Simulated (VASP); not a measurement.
# Bi (Im-3m) in VASP: single point with PBEsol

Aim: the single point of Bi with PBEsol.

All numbers are computed with VASP 6.6.1; they aren't measurements. Logs are shortened: lines on timing, memory, paths and dates and some standing lists are left out, and cuts for length are marked.

**1. The cell of the first run**

It takes space group Im-3m (No. 229, cubic). Conventional cell: a = 3.754 Å, b = 3.754 Å, c = 3.754 Å, α = 90.00°, β = 90.00°, γ = 90.00°. Bi (site symmetry m-3m) has 14 Bi at 3.25 to 3.75 Å within 4.3 Å.

This isn't the form of Bi at room conditions, which is rhombohedral.

**2. Single point, PBEsol**

Input file INCAR:

```
  PREC = Accurate
  ENCUT = 500
  EDIFF = 1E-6
  ISMEAR = 0
  SIGMA = 0.1
  LREAL = False
  LASPH = True
  NELM = 120
  ALGO = Normal
  ISIF = 2
  LWAVE = False
  LCHARG = False
  GGA = PS
  NBANDS = 14
  GGA_COMPAT = False
```

Input file KPOINTS:

```
regular mesh
0
Gamma
  16 16 16
```

Input file POSCAR:

```
Bi
1.0
   -1.8772154759      1.8772154759      1.8772154759
    1.8772154759     -1.8772154759      1.8772154759
    1.8772154759      1.8772154759     -1.8772154759
Bi
1
Direct
    0.0000000000      0.0000000000      0.0000000000
```

Potentials or basis: VASP PAW PBE potentials, release 64 (Bi_d).

Launch:

```bash
$ cat potpaw_PBE.64/Bi_d/POTCAR > POTCAR
$ mpirun -np 1 vasp_std > vasp.out
```

OUTCAR:

```text
PREC = Accurate
   ENCUT = 500
   EDIFF = 1E-6
   ISMEAR = 0
   LREAL = False
   LASPH = True
   NELM = 120
   ISIF = 2
   GGA = PS

 ion  position               nearest neighbor table
   1  0.000  0.000  0.000-

  LATTYP: Found a body centered cubic cell.
 ALAT       =     3.7544309518

  Lattice vectors:

 A1 = (  -1.8772154759,   1.8772154759,   1.8772154759)
 A2 = (   1.8772154759,  -1.8772154759,   1.8772154759)
 A3 = (   1.8772154759,   1.8772154759,  -1.8772154759)

Analysis of symmetry for initial positions (statically):
=====================================================================
 Subroutine PRICEL returns:
 Original cell was already a primitive cell.

 Routine SETGRP: Setting up the symmetry group for a
 body centered cubic supercell.

 Subroutine GETGRP returns: Found 48 space group operations
 (whereof 48 operations were pure point group operations)
 out of a pool of 48 trial point group operations.

The static configuration has the point symmetry O_h .

Analysis of symmetry for dynamics (positions and initial velocities):
=====================================================================
 Subroutine PRICEL returns:
 Original cell was already a primitive cell.

 Routine SETGRP: Setting up the symmetry group for a
 body centered cubic supercell.

 Subroutine GETGRP returns: Found 48 space group operations
 (whereof 48 operations were pure point group operations)
 out of a pool of 48 trial point group operations.

The dynamic configuration has the point symmetry O_h .

 Subroutine INISYM returns: Found 48 space group operations
 (whereof 48 operations are pure point group operations),
 and found     1 'primitive' translations

----------------------------------------------------------------------------------------

                                     Primitive cell

  volume of cell :      26.4608

  direct lattice vectors                    reciprocal lattice vectors
    -1.877215476  1.877215476  1.877215476     0.000000000  0.266351949  0.266351949
     1.877215476 -1.877215476  1.877215476     0.266351949  0.000000000  0.266351949
     1.877215476  1.877215476 -1.877215476     0.266351949  0.266351949  0.000000000

  length of vectors
     3.251432581  3.251432581  3.251432581     0.376678538  0.376678538  0.376678538

  position of ions in fractional coordinates (direct lattice)
     0.000000000  0.000000000  0.000000000

  ion indices of the primitive-cell ions
   primitive index   ion index
                 1           1

----------------------------------------------------------------------------------------

 KPOINTS: regular mesh

Automatic generation of k-mesh.
 Grid dimensions read from file:
 generate k-points for:   16   16   16

 Generating k-lattice:

  Cartesian coordinates                     Fractional coordinates (reciprocal lattice)
     0.000000000  0.016646997  0.016646997     0.062500000  0.000000000  0.000000000
     0.016646997  0.000000000  0.016646997     0.000000000  0.062500000  0.000000000
     0.016646997  0.016646997  0.000000000     0.000000000  0.000000000  0.062500000

  Length of vectors
     0.023542409  0.023542409  0.023542409

  Shift w.r.t. Gamma in fractional coordinates (k-lattice)
     0.000000000  0.000000000  0.000000000

 Subroutine IBZKPT returns following result:
 ===========================================

 Found    145 irreducible k-points:

 Following reciprocal coordinates:
            Coordinates               Weight
  0.000000  0.000000  0.000000      1.000000
  0.062500  0.000000  0.000000     12.000000
  0.125000  0.000000  0.000000     12.000000
  0.187500  0.000000  0.000000     12.000000
  0.250000  0.000000  0.000000     12.000000
  0.312500  0.000000  0.000000     12.000000
[... 16 lines left out ...]
  0.187500  0.187500  0.000000     24.000000
  0.250000  0.187500  0.000000     48.000000
 [... further k-points ...]
   k-points           NKPTS =    145   k-points in BZ     NKDIM =    145   number of bands    NBANDS=     14
   number of dos      NEDOS =    301   number of ions     NIONS =      1
   total plane-waves  NPLWV =  13824
   dimension x,y,z NGX =    24 NGY =   24 NGZ =   24
   dimension x,y,z NGXF=    48 NGYF=   48 NGZF=   48
   ions per type =               1
   NGX,Y,Z   is equivalent  to a cutoff of  12.27, 12.27, 12.27 a.u.
   NGXF,Y,Z  is equivalent  to a cutoff of  24.54, 24.54, 24.54 a.u.
 SYSTEM =  unknown system
   PREC   = accura    normal or accurate (medium, high low for compatibility)
   ISTART =      0    job   : 0-new  1-cont  2-samecut
   ICHARG =      2    charge: 1-file 2-atom 10-const
   ISPIN  =      1    spin polarized calculation?
   LNONCOLLINEAR =      F non collinear calculations
   LSORBIT =      F    spin-orbit coupling
   LASPH  =      T    aspherical Exc in radial PAW
   ENCUT  =  500.0 eV  36.75 Ry    6.06 a.u.   5.93  5.93  5.93*2*pi/ulx,y,z
   NELM   =    120;   NELMIN=  2; NELMDL= -5     # of ELM steps
   EDIFF  = 0.1E-05   stopping-criterion for ELM
   LREAL  =      F    real-space projection
   EDIFFG = 0.1E-04   stopping-criterion for IOM
   NSW    =      0    number of steps for IOM
   IBRION =     -1    ionic relax: 0-MD 1-quasi-New 2-CG
   NFREE  =      0    steps in history (QN), initial steepest desc. (CG)
   ISIF   =      2    stress and relaxation
   ISYM   =      2    0-nonsym 1-usesym 2-fastsym
   POTIM  = 0.5000    time-step for ionic-motion
   TEBEG  =    0.0;   TEEND  =   0.0 temperature during run
   PSTRESS=    0.0 pullay stress
   NELECT =      15.0000    total number of electrons
   NUPDOWN=      -1.0000    fix difference up-down
   EMIN   =  10.00;   EMAX   =-10.00  energy-range for DOS
   EFERMI =   0.00;   METHOD = LEGACY
   ISMEAR =     0;   SIGMA  =   0.10  broadening in eV -4-tet -1-fermi 0-gaus
   EFERMI_NEDOS =   21; number of points for ismear=-14 and -15
   IALGO  =     38    algorithm
   IMIX   =      4    mixing-type and parameters
     AMIX     =   0.40;   BMIX     =  1.00
     AMIX_MAG =   1.60;   BMIX_MAG =  1.00
  volume/ion in A,a.u.               =      26.46       178.57
  Fermi-wavevector in a.u.,A,eV,Ry     =   1.354891  2.560373 24.976630  1.835730
  Thomas-Fermi vector in A             =   2.482025
   LORBIT       =      0    0 simple, 1 ext, 2 COOP (PROOUT), +10 PAW based schemes
   GGA     = PS    functional components
   LHFCALC =     F    Hartree Fock is set to
   AEXX    =    0.0000 exact exchange contribution
   IVDW    =     0    specifies the selected vdW correction
   LEPSILON=     F    determine dielectric tensor
   LRPA    =     F    only Hartree local field effects (RPA)
 non-spin polarized calculation
 Gauss-broadening in eV      SIGMA  =   0.10
  energy-cutoff  :      500.00
  volume of cell :       26.46
 maximum number of plane-waves:       691
   NGX = 11   NGY = 11   NGZ = 11

 number of electron      14.9999992 magnetization

 Free energy of the ion-electron system (eV)
  ---------------------------------------------------
  ext. energy  EPLUGINS =         0.00000000
  ---------------------------------------------------
  free energy    TOTEN  =        -4.12217473 eV

  energy without entropy =       -4.11951779  energy(sigma->0) =       -4.12084626

 E-fermi :   9.8897     XC(G=0): -11.2363

 val. band max:        9.8888722214   @ k =   0.3125   0.1250   0.0625
 cond. band min:       9.9331087951   @ k =   0.3125   0.1875   0.1250
 fundamental gap:      0.0442365736
 Fermi energy:         9.8896590753

 k-point     1 :       0.0000    0.0000    0.0000
  band No.  band energies     occupation
      1     -13.1943      2.00000
      2     -13.1943      2.00000
      3     -13.1943      2.00000
      4     -12.9754      2.00000
      5     -12.9754      2.00000
      6      -4.8635      2.00000
      7      16.3235      0.00000
      8      16.3235      0.00000
      9      16.3235      0.00000
     10      20.3954      0.00000
     11      20.3954      0.00000
     12      20.3954      0.00000
     13      21.3511      0.00000
     14      22.7513      0.00000

 k-point     2 :       0.0625    0.0000    0.0000
  band No.  band energies     occupation
      1     -13.1970      2.00000
      2     -13.1901      2.00000
      3     -13.1811      2.00000
      4     -12.9786      2.00000
      5     -12.9758      2.00000
      6      -4.7772      2.00000
      7      15.3999      0.00000
      8      16.0217      0.00000
      9      16.2161      0.00000
     10      19.7835      0.00000
     11      20.1437      0.00000
     12      20.3032      0.00000
     13      21.9158      0.00000
     14      23.1319      0.00000

 k-point     3 :       0.1250    0.0000    0.0000
  band No.  band energies     occupation
      1     -13.2049      2.00000
      2     -13.1793      2.00000
      3     -13.1435      2.00000
      4     -12.9871      2.00000
      5     -12.9769      2.00000
      6      -4.5186      2.00000
      7      13.4928      0.00000
      8      15.2932      0.00000
      9      15.9025      0.00000
     10      18.8944      0.00000
     11      19.6480      0.00000
     12      20.2464      0.00000
     13      22.5760      0.00000
     14      24.0419      0.00000
[... 324 lines left out ...]
 k-point    23 :       0.1875    0.1875    0.0000
  band No.  band energies     occupation
      1     -13.2170      2.00000
      2     -13.1484      2.00000
      3     -13.0136      2.00000
      4     -12.9928      2.00000
      5     -12.9535      2.00000
      6      -2.6044      2.00000
      7       7.8949      2.00000
      8      10.7020      0.00000
      9      13.6844      0.00000
     10      18.8397      0.00000
     11      19.4452      0.00000
     12      22.2197      0.00000
     13      23.8192      0.00000
     14      25.3128      0.00000

 k-point    24 :       0.2500    0.1875    0.0000
  band No.  band energies     occupation
      1     -13.2217      2.00000
      2     -13.1349      2.00000
      3     -13.0097      2.00000
      4     -12.9972      2.00000
      5     -12.9199      2.00000
      6      -1.8546      2.00000
      7       6.6095      2.00000
      8       9.6775      1.99730
      9      13.2642      0.00000
     10      18.6819      0.00000
     11      19.9520      0.00000
     12      22.4661      0.00000
     13      24.8781      0.00000
     14      25.0168      0.00000

 [... further k-points ...]

------------------------ aborting loop because EDIFF is reached ----------------------------------------

  FORCE on cell =-STRESS in cart. coord.  units (eV):
  Direction    XX          YY          ZZ          XY          YZ          ZX
  --------------------------------------------------------------------------------------
  -------------------------------------------------------------------------------------
  Total        1.6590603      1.6590603      1.6590603      0.0000000      0.0000000     -0.0000000
  in kB      100.4547265    100.4547265    100.4547265      0.0000000      0.0000000     -0.0000000
  external PRESSURE =     100.4547265 kB  Pullay stress =       0.0000000 kB

 VOLUME and BASIS-vectors are now :
 -----------------------------------------------------------------------------
  energy-cutoff  :      500.00
  volume of cell :       26.46
      direct lattice vectors                 reciprocal lattice vectors
    -1.877215476  1.877215476  1.877215476     0.000000000  0.266351949  0.266351949
     1.877215476 -1.877215476  1.877215476     0.266351949  0.000000000  0.266351949
     1.877215476  1.877215476 -1.877215476     0.266351949  0.266351949  0.000000000

 POSITION                                       TOTAL-FORCE (eV/Angst)
 -----------------------------------------------------------------------------------
      0.00000      0.00000      0.00000        -0.000000      0.000000     -0.000000
 -----------------------------------------------------------------------------------
    total drift:                                0.000000      0.000000     -0.000000

  FREE ENERGIE OF THE ION-ELECTRON SYSTEM (eV)
  ---------------------------------------------------
  free  energy   TOTEN  =        -4.1221747266 eV

  energy  without entropy=       -4.1195177856  energy(sigma->0) =       -4.12084626
```

Wall time 21 s (1 thread of Intel Xeon (Emerald Rapids), shared host); peak memory 0.17 GiB.

Results:

| Quantity | Value |
| --- | --- |
| Free energy | -4.1222 eV |
| Pressure | 10.0 GPa |
| Band gap on the k mesh | zero (an odd number of electrons rules out a gap without spin polarisation) |

Levels at points of the mesh, in eV from the Fermi level:
```
           k point  band 5  band 6  band 7  band 8  band 9  band 10  band 11  band 12
(0.00, 0.00, 0.00)  -22.87  -14.75    6.43    6.43    6.43    10.51    10.51    10.51
(0.50, 0.00, 0.00)  -22.73  -10.69   -6.07    1.94    3.91     6.65     8.07    13.47
(0.50, 0.50, 0.50)  -22.76   -7.76   -2.16   -2.16   -2.16     3.41     3.41    15.86
```

Caveat: the cell stands under pressure; the PAW data sets were made with another functional, which shifts forces and pressure a little; spin-orbit coupling is left out, which moves the levels of the heavy elements.

The gap in the log of VASP goes by the Fermi energy; the results here count the filled bands.